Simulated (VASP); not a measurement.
# Tb3YPb (P3m1) in VASP: notebook

Tb3YPb is run at these levels: PBE; tasks: single point, relaxation of cell and atoms.

All numbers are computed with VASP 6.6.1; they aren't measurements. Logs are shortened: lines on timing, memory, paths and dates and some standing lists are left out, and cuts for length are marked.

### 1 The cell of the first run

Symmetry: P3m1, No. 156, trigonal system. Conventional cell: a = 5.317 Å, b = 5.317 Å, c = 6.644 Å, α = 90.00°, β = 90.00°, γ = 120.00°. Within 4.0 Å of Tb (site symmetry 3m) lie 3 Y at 3.08 Å and 3 Pb at 3.43 Å and 3 Tb at 3.56 Å. Within 4.4 Å of Tb (site symmetry 3m) lie 2 Y at 3.22 to 3.43 Å and 3 Pb at 3.42 Å and 6 Tb at 3.56 to 4.31 Å. Tb (site symmetry 3m) has 2 Pb at 3.32 Å and 3 Y at 3.47 Å and 6 Tb at 3.56 Å within 4.4 Å. Within 4.0 Å of Y (site symmetry 3m) lie 8 Tb at 3.08 to 3.47 Å and 3 Pb at 3.51 Å. Within 4.4 Å of Pb (site symmetry 3m) lie 8 Tb at 3.32 to 3.43 Å and 3 Y at 3.51 Å.

The cell was generated, and may not be a known phase.

### 2 Single point, PBE

File INCAR:

```
SYSTEM = Tb3YPb
PREC = Accurate ; ENCUT = 500
EDIFF = 1E-6 ; ISMEAR = 0
SIGMA = 0.1 ; LREAL = .FALSE.
LASPH = .TRUE. ; NELM = 200
ALGO = Normal ; ISIF = 2
LWAVE = .FALSE. ; LCHARG = .TRUE.
GGA = PE ; LELF = .TRUE.
LVHAR = .TRUE. ; NBANDS = 34
GGA_COMPAT = .FALSE. ; LMAXMIX = 6
```

File KPOINTS:

```
regular mesh
0
G
  6 6 4
  0 0 0
```

File POSCAR:

```
Tb3YPb
1.0
    5.3173685726      0.0000000000      0.0000000000
   -2.6586842863      4.6049762651      0.0000000000
    0.0000000000      0.0000000000      6.6435734063
Tb Y Pb
3 1 1
Direct
    0.0000000000      0.0000000000      0.9227208765
    0.3333333333      0.6666666667      0.3791026197
    0.6666666667      0.3333333333      0.6514199651
    0.3333333333      0.6666666667      0.8950378279
    0.6666666667      0.3333333333      0.1517187107
```

Potentials or basis: VASP PAW PBE potentials, release 64 (Tb_3, Y_sv, Pb_d), 4f in core.

Command:

```console
$ cat potpaw_PBE.64/Tb_3/POTCAR potpaw_PBE.64/Y_sv/POTCAR potpaw_PBE.64/Pb_d/POTCAR > POTCAR
$ mpirun -np 1 vasp_std > vasp.out
```

OUTCAR:

```text
SYSTEM = Tb3YPb
   PREC = Accurate
   ENCUT = 500
   EDIFF = 1E-6
   ISMEAR = 0
   LREAL = .FALSE.
   LASPH = .TRUE.
   NELM = 200
   ISIF = 2
   GGA = PE

 ion  position               nearest neighbor table
   1  0.000  0.000  0.923-   4 3.08   4 3.08   4 3.08   5 3.43   5 3.43   5 3.43   3 3.56   3 3.56
                             3 3.56
   2  0.333  0.667  0.379-   4 3.22   5 3.42   5 3.42   5 3.42   4 3.43   3 3.56   3 3.56   3 3.56

   3  0.667  0.333  0.651-   5 3.32   5 3.32   4 3.47   4 3.47   4 3.47   1 3.56   1 3.56   1 3.56
                             2 3.56   2 3.56   2 3.56
   4  0.333  0.667  0.895-   1 3.08   1 3.08   1 3.08   2 3.22   2 3.43   3 3.47   3 3.47   3 3.47
                             5 3.51   5 3.51   5 3.51
   5  0.667  0.333  0.152-   3 3.32   3 3.32   2 3.42   2 3.42   2 3.42   1 3.43   1 3.43   1 3.43
                             4 3.51   4 3.51   4 3.51

  LATTYP: Found a hexagonal cell.
 ALAT       =     5.3173685726
 C/A-ratio  =     1.2494099883

  Lattice vectors:

 A1 = (   5.3173685726,   0.0000000000,   0.0000000000)
 A2 = (  -2.6586842863,   4.6049762651,   0.0000000000)
 A3 = (   0.0000000000,   0.0000000000,   6.6435734063)

Analysis of symmetry for initial positions (statically):
=====================================================================
 Subroutine PRICEL returns:
 Original cell was already a primitive cell.

 Routine SETGRP: Setting up the symmetry group for a
 hexagonal supercell.

 Subroutine GETGRP returns: Found  6 space group operations
 (whereof  6 operations were pure point group operations)
 out of a pool of 24 trial point group operations.

The static configuration has the point symmetry C_3v.

Analysis of symmetry for dynamics (positions and initial velocities):
=====================================================================
 Subroutine PRICEL returns:
 Original cell was already a primitive cell.

 Routine SETGRP: Setting up the symmetry group for a
 hexagonal supercell.

 Subroutine GETGRP returns: Found  6 space group operations
 (whereof  6 operations were pure point group operations)
 out of a pool of 24 trial point group operations.

The dynamic configuration has the point symmetry C_3v.

 Subroutine INISYM returns: Found  6 space group operations
 (whereof  6 operations are pure point group operations),
 and found     1 'primitive' translations

----------------------------------------------------------------------------------------

[... 98 lines left out ...]
   LREAL  =      F    real-space projection
   EDIFFG = 0.1E-04   stopping-criterion for IOM
   NSW    =      0    number of steps for IOM
   IBRION =     -1    ionic relax: 0-MD 1-quasi-New 2-CG
   NFREE  =      0    steps in history (QN), initial steepest desc. (CG)
   ISIF   =      2    stress and relaxation
   ISYM   =      2    0-nonsym 1-usesym 2-fastsym
   POTIM  = 0.5000    time-step for ionic-motion
   TEBEG  =    0.0;   TEEND  =   0.0 temperature during run
   PSTRESS=    0.0 pullay stress
   NELECT =      52.0000    total number of electrons
   NUPDOWN=      -1.0000    fix difference up-down
   EMIN   =  10.00;   EMAX   =-10.00  energy-range for DOS
   EFERMI =   0.00;   METHOD = LEGACY
   ISMEAR =     0;   SIGMA  =   0.10  broadening in eV -4-tet -1-fermi 0-gaus
   EFERMI_NEDOS =   21; number of points for ismear=-14 and -15
   IALGO  =     38    algorithm
   IMIX   =      4    mixing-type and parameters
     AMIX     =   0.40;   BMIX     =  1.00
     AMIX_MAG =   1.60;   BMIX_MAG =  1.00
  volume/ion in A,a.u.               =      32.54       219.56
  Fermi-wavevector in a.u.,A,eV,Ry     =   1.119354  2.115272 17.047454  1.252953
  Thomas-Fermi vector in A             =   2.255992
   LORBIT       =      0    0 simple, 1 ext, 2 COOP (PROOUT), +10 PAW based schemes
   GGA     = PE    functional components
   LHFCALC =     F    Hartree Fock is set to
   AEXX    =    0.0000 exact exchange contribution
   IVDW    =     0    specifies the selected vdW correction
   LEPSILON=     F    determine dielectric tensor
   LRPA    =     F    only Hartree local field effects (RPA)
 non-spin polarized calculation
 Gauss-broadening in eV      SIGMA  =   0.10
  energy-cutoff  :      500.00
  volume of cell :      162.68
 maximum number of plane-waves:      4153
 NGX is ok and might be reduce to    40

 number of electron      52.0000006 magnetization

 Free energy of the ion-electron system (eV)
  ---------------------------------------------------
  ext. energy  EPLUGINS =         0.00000000
  ---------------------------------------------------
  free energy    TOTEN  =       -23.33465966 eV

  energy without entropy =      -23.30674235  energy(sigma->0) =      -23.32070101

 E-fermi :   3.7405     XC(G=0):  -9.6102

 val. band max:        3.7361055809   @ k =   0.3333   0.1667   0.2500
 cond. band min:       3.7498229389   @ k =   0.0000   0.0000   0.0000
 fundamental gap:      0.0137173580
 Fermi energy:         3.7405220467

 k-point     1 :       0.0000    0.0000    0.0000
  band No.  band energies     occupation
      1     -38.5742      2.00000
      2     -19.6315      2.00000
      3     -19.5941      2.00000
      4     -19.5941      2.00000
      5     -19.2580      2.00000
      6     -19.2580      2.00000
[... 877 lines left out ...]
     33       5.3270      0.00000
     34       5.7296      0.00000

------------------------ aborting loop because EDIFF is reached ----------------------------------------

  FORCE on cell =-STRESS in cart. coord.  units (eV):
  Direction    XX          YY          ZZ          XY          YZ          ZX
  --------------------------------------------------------------------------------------
  -------------------------------------------------------------------------------------
  Total        0.6225489      0.6225489     -0.5883221     -0.0000000     -0.0000000      0.0000000
  in kB        6.1313792      6.1313792     -5.7942853     -0.0000000     -0.0000000      0.0000000
  external PRESSURE =       2.1561577 kB  Pullay stress =       0.0000000 kB

 VOLUME and BASIS-vectors are now :
 -----------------------------------------------------------------------------
  energy-cutoff  :      500.00
  volume of cell :      162.68
      direct lattice vectors                 reciprocal lattice vectors
     5.317368573  0.000000000  0.000000000     0.188062946  0.108578193  0.000000000
    -2.658684286  4.604976265  0.000000000     0.000000000  0.217156385  0.000000000
     0.000000000  0.000000000  6.643573406     0.000000000  0.000000000  0.150521404

 POSITION                                       TOTAL-FORCE (eV/Angst)
 -----------------------------------------------------------------------------------
      0.00000      0.00000      6.13016         0.000000      0.000000      0.061805
     -0.00000      3.06998      2.51860         0.000000      0.000000     -0.083433
      2.65868      1.53499      4.32776         0.000000     -0.000000     -0.112990
     -0.00000      3.06998      5.94625        -0.000000      0.000000      0.108583
      2.65868      1.53499      1.00795        -0.000000      0.000000      0.026035
 -----------------------------------------------------------------------------------
    total drift:                                0.000000     -0.000000     -0.000225

  FREE ENERGIE OF THE ION-ELECTRON SYSTEM (eV)
  ---------------------------------------------------
  free  energy   TOTEN  =       -23.3346596629 eV

  energy  without entropy=      -23.3067423510  energy(sigma->0) =      -23.32070101
```

OSZICAR:

```text
N       E                     dE             d eps       ncg     rms          rms(c)
DAV:   1     0.361845379176E+03    0.36185E+03   -0.23624E+04  1632   0.142E+03
DAV:   2     0.873640254639E+01   -0.35311E+03   -0.34513E+03  1670   0.404E+02
DAV:   3    -0.212402973416E+02   -0.29977E+02   -0.28914E+02  2518   0.981E+01
DAV:   4    -0.239702338702E+02   -0.27299E+01   -0.26924E+01  2600   0.232E+01
DAV:   5    -0.240523970887E+02   -0.82163E-01   -0.82000E-01  2326   0.370E+00    0.370E+01
DAV:   6    -0.233921266146E+02    0.66027E+00   -0.38861E+00  2338   0.892E+00    0.202E+01
DAV:   7    -0.234271256838E+02   -0.34999E-01   -0.20095E+00  2412   0.563E+00    0.777E+00
DAV:   8    -0.233366506750E+02    0.90475E-01   -0.84684E-01  2284   0.366E+00    0.120E+00
DAV:   9    -0.233355819600E+02    0.10687E-02   -0.61197E-02  2048   0.128E+00    0.647E-01
DAV:  10    -0.233346863101E+02    0.89565E-03   -0.93282E-03  2308   0.615E-01    0.192E-01
DAV:  11    -0.233346635406E+02    0.22769E-04   -0.10253E-03  2320   0.168E-01    0.897E-02
DAV:  12    -0.233346579841E+02    0.55565E-05   -0.14311E-04  2212   0.607E-02    0.265E-02
DAV:  13    -0.233346595148E+02   -0.15307E-05   -0.14984E-05  2320   0.225E-02    0.824E-03
DAV:  14    -0.233346596629E+02   -0.14807E-06   -0.22192E-06  1902   0.753E-03
   1 F= -.23334660E+02 E0= -.23320701E+02  d E =-.279173E-01
```

It took 2.7 min on 1 thread of Intel Xeon 6975P-C (Granite Rapids), shared host; peak memory 0.35 GiB.

What came out:

```yaml
Free_energy: -23.3347 eV
Pressure: 0.2 GPa
Largest_force: 0.113 eV/Å
Band_gap_on_the_k_mesh: zero (bands 26 and 27 overlap by 0.59 eV)
```

Forces in eV/Å, atoms in the order of the input:
```
Tb   0.000  0.000  0.062
Tb   0.000  0.000 -0.083
Tb   0.000  0.000 -0.113
Y    0.000  0.000  0.109
Pb   0.000  0.000  0.026
```

Caveat: spin-orbit coupling is left out, which moves the levels of the heavy elements; the 4f electrons are frozen in the core, so they carry no moment and show no levels. Spin polarisation is off, so any magnetic state and its effect on volume and gap are missing.

### 3 Relaxation of cell and atoms, PBE

This run uses another cell than the first one, of 32.92 Å³/atom.

File INCAR:

```
SYSTEM = Tb3YPb
PREC = Accurate ; ENCUT = 500
EDIFF = 1E-7 ; ISMEAR = 0
SIGMA = 0.2 ; LREAL = .False.
LASPH = .True. ; NELM = 200
ALGO = Normal ; ISIF = 3
LWAVE = .False. ; LCHARG = .False.
GGA = PE ; IBRION = 2
NSW = 36 ; EDIFFG = -0.08
GGA_COMPAT = .False. ; NELMIN = 4
LMAXMIX = 6
```

File KPOINTS:

```
regular mesh
0
Gamma
  4 4 2
  0 0 0
```

File POSCAR:

```
Tb3YPb
1.0
    4.9383447500      0.0000000000      0.0000000000
   -2.4691723800      4.2767320100      0.0000000000
    0.0000000000      0.0000000000      7.7927245700
Tb Y Pb
3 1 1
Direct
    0.0000000000      0.0000000000      0.0044930000
    0.3333333300      0.6666666700      0.3649359900
    0.6666666700      0.3333333300      0.6258559800
    0.3333333300      0.6666666700      0.7796450300
    0.6666666700      0.3333333300      0.2250700000
```

Potentials or basis: VASP PAW PBE potentials, release 64 (Tb_3, Y_sv, Pb_d), 4f in core.

Command:

```console
$ cat potpaw_PBE.64/Tb_3/POTCAR potpaw_PBE.64/Y_sv/POTCAR potpaw_PBE.64/Pb_d/POTCAR > POTCAR
$ mpirun -np 1 vasp_std > vasp.out
```

OUTCAR:

```text
SYSTEM = Tb3YPb
   PREC = Accurate
   ENCUT = 500
   EDIFF = 1E-7
   ISMEAR = 0
   LREAL = .False.
   LASPH = .True.
   NELM = 200
   ISIF = 3
   GGA = PE
   IBRION = 2
   NSW = 36
   EDIFFG = -0.08
   NELMIN = 4

 ion  position               nearest neighbor table
   1  0.000  0.000  0.004-   5 3.33   5 3.33   5 3.33   4 3.35   4 3.35   4 3.35
   2  0.333  0.667  0.365-   5 3.05   5 3.05   5 3.05   4 3.23   3 3.50   3 3.50   3 3.50
   3  0.667  0.333  0.626-   4 3.09   4 3.09   4 3.09   5 3.12   2 3.50   2 3.50   2 3.50
   4  0.333  0.667  0.780-   3 3.09   3 3.09   3 3.09   2 3.23   1 3.35   1 3.35   1 3.35
   5  0.667  0.333  0.225-   2 3.05   2 3.05   2 3.05   3 3.12   1 3.33   1 3.33   1 3.33

  LATTYP: Found a hexagonal cell.
 ALAT       =     4.9383447500
 C/A-ratio  =     1.5780033522

  Lattice vectors:

 A1 = (   4.9383447500,   0.0000000000,   0.0000000000)
 A2 = (  -2.4691723800,   4.2767320100,   0.0000000000)
 A3 = (   0.0000000000,   0.0000000000,   7.7927245700)

Analysis of symmetry for initial positions (statically):
=====================================================================
 Subroutine PRICEL returns:
 Original cell was already a primitive cell.

 Routine SETGRP: Setting up the symmetry group for a
 hexagonal supercell.

 Subroutine GETGRP returns: Found  6 space group operations
 (whereof  6 operations were pure point group operations)
 out of a pool of 24 trial point group operations.

The static configuration has the point symmetry C_3v.

Analysis of symmetry for dynamics (positions and initial velocities):
[... 260 lines left out ...]
  ---------------------------------------------------
  free  energy   TOTEN  =       -22.3231193453 eV

  energy  without entropy=      -22.1612079378  energy(sigma->0) =      -22.24216364

 E-fermi :   3.7352     XC(G=0):  -9.6296

 val. band max:        3.6430827859   @ k =   0.5000   0.0000   0.0000
 cond. band min:       3.7503378656   @ k =   0.5000   0.0000   0.0000
 fundamental gap:      0.1072550797
 Fermi energy:         3.7351899343

 k-point     1 :       0.0000    0.0000    0.0000
  band No.  band energies     occupation
      1     -38.5519      2.00000
      2     -19.6229      2.00000
      3     -19.5501      2.00000
      4     -19.5501      2.00000
      5     -19.1833      2.00000
      6     -19.1833      2.00000
[... 261 lines left out ...]
     30       4.8143      0.00000
     31       5.0616      0.00000

[... ionic steps 4 to 30 ...]

--------------------------------------- Ionic step       31  -------------------------------------------

 number of electron      52.0000001 magnetization

------------------------ aborting loop because EDIFF is reached ----------------------------------------
[... 73 lines left out ...]
--------------------------------------- Ionic step       33  -------------------------------------------

 number of electron      52.0000005 magnetization

 Free energy of the ion-electron system (eV)
  ---------------------------------------------------
  ext. energy  EPLUGINS =         0.00000000
  ---------------------------------------------------
  free energy    TOTEN  =       -23.35831310 eV

  energy without entropy =      -23.27273167  energy(sigma->0) =      -23.31552239

 E-fermi :   3.6543     XC(G=0):  -9.5755

 val. band max:        3.6450986279   @ k =   0.5000   0.0000   0.0000
 cond. band min:       3.7235862301   @ k =   0.0000   0.0000   0.0000
 fundamental gap:      0.0784876022
 Fermi energy:         3.6542586497

 k-point     1 :       0.0000    0.0000    0.0000
  band No.  band energies     occupation
      1     -38.6365      2.00000
      2     -19.7338      2.00000
      3     -19.7033      2.00000
      4     -19.7033      2.00000
      5     -19.2814      2.00000
      6     -19.2814      2.00000
[... 293 lines left out ...]
  FREE ENERGIE OF THE ION-ELECTRON SYSTEM (eV)
  ---------------------------------------------------
  free  energy   TOTEN  =       -23.3583131046 eV

  energy  without entropy=      -23.2727316664  energy(sigma->0) =      -23.31552239

 reached required accuracy - stopping structural energy minimisation
```

OSZICAR:

```text
N       E                     dE             d eps       ncg     rms          rms(c)
DAV:   1     0.367466947383E+03    0.36747E+03   -0.23991E+04   496   0.156E+03
DAV:   2     0.114242339830E+02   -0.35604E+03   -0.35125E+03   503   0.435E+02
DAV:   3    -0.198762191051E+02   -0.31300E+02   -0.30709E+02   768   0.106E+02
[... 422 lines left out ...]
DAV:   5    -0.233583103902E+02   -0.11090E-05   -0.13517E-05   754   0.192E-02    0.149E-02
DAV:   6    -0.233583123164E+02   -0.19262E-05   -0.56497E-06   840   0.118E-02    0.380E-03
DAV:   7    -0.233583128306E+02   -0.51423E-06   -0.54529E-07   555   0.371E-03    0.173E-03
DAV:   8    -0.233583130858E+02   -0.25514E-06   -0.11287E-07   424   0.191E-03    0.329E-04
DAV:   9    -0.233583131046E+02   -0.18831E-07   -0.21090E-08   332   0.119E-03
  33 F= -.23358313E+02 E0= -.23315522E+02  d E =-.169218E-01
```

It took 27 min on 1 thread of Intel Xeon 6975P-C (Granite Rapids), shared host; peak memory 0.32 GiB.

Results:

```yaml
Free_energy: -23.3583 eV
Relaxed_volume: 32.82 Å³/atom
Relaxed_cell: a = 5.330 Å, b = 5.330 Å, c = 6.670 Å, α = 90.00°, β = 90.00°, γ = 120.00°
Space_group_after_relaxing_to_0.1_Å: P3m1 (No. 156)
Energy_gained_by_relaxing: 245.7 meV/atom
Ionic_steps: 33
Pressure_after_relaxing: 0.1 GPa
Largest_force_after_relaxing: 0.078 eV/Å
Band_gap_on_the_k_mesh: zero (bands 26 and 27 overlap by 0.50 eV)
```

Forces in eV/Å, atoms in the order of the input:
```
Tb   0.000  0.000 -0.041
Tb   0.000  0.000  0.043
Tb   0.000  0.000 -0.078
Y    0.000  0.000  0.014
Pb   0.000  0.000  0.062
```

The path:
```
step  energy change (eV)  largest force (eV/Å)  pressure (GPa)  volume (Å³)
   1              0.0000                1.3139            2.11       164.58
   2             -0.1794                0.8694           -0.54       175.12
   3             -0.1932                0.7496           -1.31       179.01
   4             -0.3227                0.6658           -0.97       176.06
   5             -0.5780                0.5177            0.65       167.35
   6             -0.1974                1.2390            7.23       150.63
   7             -0.6039                0.4742            1.49       164.15
   8             -0.7077                0.3633            0.79       166.71
   9             -0.8580                0.2311           -0.80       174.09
  10             -0.9159                0.2746           -0.17       170.98
  11             -0.9370                0.3253            0.41       168.30
  12             -0.9603                0.2389           -0.14       170.20
  13             -0.9628                0.2282           -0.36       171.04
  14             -0.9718                0.2420            0.02       169.07
  15             -0.9736                0.2549            0.32       167.61
  16             -0.9813                0.2595            0.24       167.71
  17             -1.0004                0.3186            0.02       168.01
  18             -1.0263                0.5386           -0.40       168.60
  19             -1.0095                0.7215           -0.88       169.72
  20             -1.0347                0.6234           -0.58       168.91
  21             -1.0402                0.6208           -0.58       168.73
  22             -1.0560                0.6069           -0.53       168.18
  23             -1.0815                0.5565           -0.39       167.09
  24             -1.0839                0.7246            0.09       164.90
  25             -1.0926                0.6001           -0.19       166.01
  26             -1.1113                0.5740           -0.11       165.61
  27             -1.1576                0.4950            0.13       164.39
  28             -1.1958                0.3125            0.72       161.94
  29             -1.2099                0.2330            0.06       164.55
  30             -1.2115                0.2472           -0.24       165.81
  31             -1.2184                0.2001           -0.16       165.41
  32             -1.2283                0.0851            0.05       164.21
  33             -1.2284                0.0777            0.07       164.08
```

Final structure:
```
CELL_PARAMETERS angstrom
5.32970 0.00000 0.00000
-2.66485 4.61566 0.00000
0.00000 0.00000 6.66987
ATOMIC_POSITIONS crystal
Tb 0.00000 0.00000 0.93117
Tb 0.33333 0.66667 0.37284
Tb 0.66667 0.33333 0.65213
Y 0.33333 0.66667 0.89321
Pb 0.66667 0.33333 0.15065
```

Levels at points of the mesh, in eV from the Fermi level:
```
           k point  band 24  band 25  band 26  band 27  band 28  band 29
(0.00, 0.00, 0.00)    -0.65    -0.65    -0.25     0.07     0.07     1.08
(0.50, 0.00, 0.00)    -1.09    -0.61    -0.12    -0.01     0.57     0.64
(0.00, 0.00, 0.50)    -0.41    -0.41     0.36     0.36     0.36     0.83
(0.50, 0.00, 0.50)    -1.03    -0.36    -0.16     0.46     0.68     0.72
```

Caveat: the k points lie up to 0.47 Å⁻¹ apart in the final cell, too coarse for converged energies and pressures of a metal; spin-orbit coupling is left out, which moves the levels of the heavy elements; the 4f electrons are frozen in the core, so they carry no moment and show no levels; the relaxation stopped at a loose force limit of 0.08 eV/Å, so its end isn't a converged minimum.

The gap in the log of VASP goes by the Fermi energy; the results here count the filled bands.